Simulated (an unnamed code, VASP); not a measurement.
**AgI in VASP and in the unnamed code**

Contents of POSCAR:

```
AgI
1.0
    4.6800228549      0.0000000000      0.0000000000
   -2.3400114275      4.0530186827      0.0000000000
    0.0000000000      0.0000000000      7.6674884246
I Ag
2 2
Direct
    0.3333333333      0.6666666667      0.5000000000
    0.6666666667      0.3333333333      0.0000000000
    0.3333333333      0.6666666667      0.1300000000
    0.6666666667      0.3333333333      0.6300000000
```

File INCAR.step1:

```
PREC = Accurate ; ENCUT = 550
ISMEAR = -1 ; SIGMA = 0.05
LREAL = F ; LASPH = T
NELM = 120 ; NBANDS = 26
GGA = PE ; ALGO = Normal
EDIFF = 1E-5 ; LWAVE = T
LCHARG = F ; GGA_COMPAT = F
```

The input INCAR.step2:

```
PREC = Accurate ; ENCUT = 550
EDIFF = 1E-6 ; ISMEAR = -1
SIGMA = 0.05 ; LREAL = F
LASPH = T ; NELM = 120
ALGO = Normal ; ISIF = 2
LWAVE = F ; LCHARG = F
METAGGA = R2SCAN ; LMIXTAU = T
NBANDS = 26 ; ISTART = 1
GGA_COMPAT = F
```

Contents of KPOINTS:

```
Automatic mesh
0
Gamma
  7 7 4
```

The input input.yaml:

```yaml
crystal:
  lattice:
    - [4.6800228549, 0.0, 0.0]
    - [-2.3400114275, 4.0530186827, 0.0]
    - [0.0, 0.0, 7.6674884246]
  atoms:
    - { symbol: I, position: [0.3333333333, 0.6666666667, 0.5] }
    - { symbol: I, position: [0.6666666667, 0.3333333333, 0.0] }
    - { symbol: Ag, position: [0.3333333333, 0.6666666667, 0.13] }
    - { symbol: Ag, position: [0.6666666667, 0.3333333333, 0.63] }
hamiltonian:
  xc: r2scan
  pseudopotentials: { kind: paw }
kpoints:
  mp_grid: { grid: [7, 7, 4] }
scf:
  occupations: { method: fermi_dirac, width: 0.05 }
output:
  forces: true
  stress: true
  eigenvalues: true
  write_density: true
  write_potential: true
  elf: true
  volumetric_format: npy
```

Alike in both runs: task single point; functional r2SCAN; k mesh 7 × 7 × 4; occupations fermi-dirac, width 0.05 eV; no spin polarisation.

|  | VASP | unnamed code |
| --- | --- | --- |
| version | VASP 6.6.1 | unnamed code |
| potentials or method | VASP PAW PBE potentials, release 64 (I, Ag) | unnamed-code PAW |
| plane-wave cutoff (eV) | 550 | 500 |
| valence electrons in the cell | 36 | 72 |

The unnamed code gave:

- gap on the k mesh at the Fermi level (eV): 1.87
- least direct gap on the mesh (eV): 1.87
- pressure (GPa): -0.6
- traceless stress, the component that is largest in VASP (GPa): 0.25
- rms of the force components (eV/Å): 0.037

Task: What did VASP give for the same quantities?

Result: gap on the k mesh at the Fermi level (eV): 1.84; least direct gap on the mesh (eV): 1.84; pressure (GPa): -0.7; traceless stress, the component that is largest in VASP (GPa): 0.24; rms of the force components (eV/Å): 0.037.

VASP's potentials were made for PBE, not for r2SCAN. Atom by atom the forces differ by 0.001 eV/Å (rms over components). With one functional, cell and mesh, what is left measures potentials, basis and numerics. VASP's potentials hold 36 valence electrons a cell and the unnamed code's 72, so a difference there can come from the potentials and not from the codes.

Spin-orbit coupling is off throughout. Noted on the unnamed code's run: odd divisions of the mesh miss points on the zone boundary, where band edges often lie, so the gap on the mesh can be too wide.

Cost of the runs:

- unnamed code: 18 s of wall time on 2 threads of an Intel Xeon at 2.7 GHz, started by `dft run input.yaml --threads 2 --pin off --max-ram 5632MiB --backend cpu --events-out ev --progress --plain --runs-dir out`.

Each time is that of a single run on a host shared with other jobs, which can slow it. A time includes anything else that the run computed. The unnamed code was a development build.
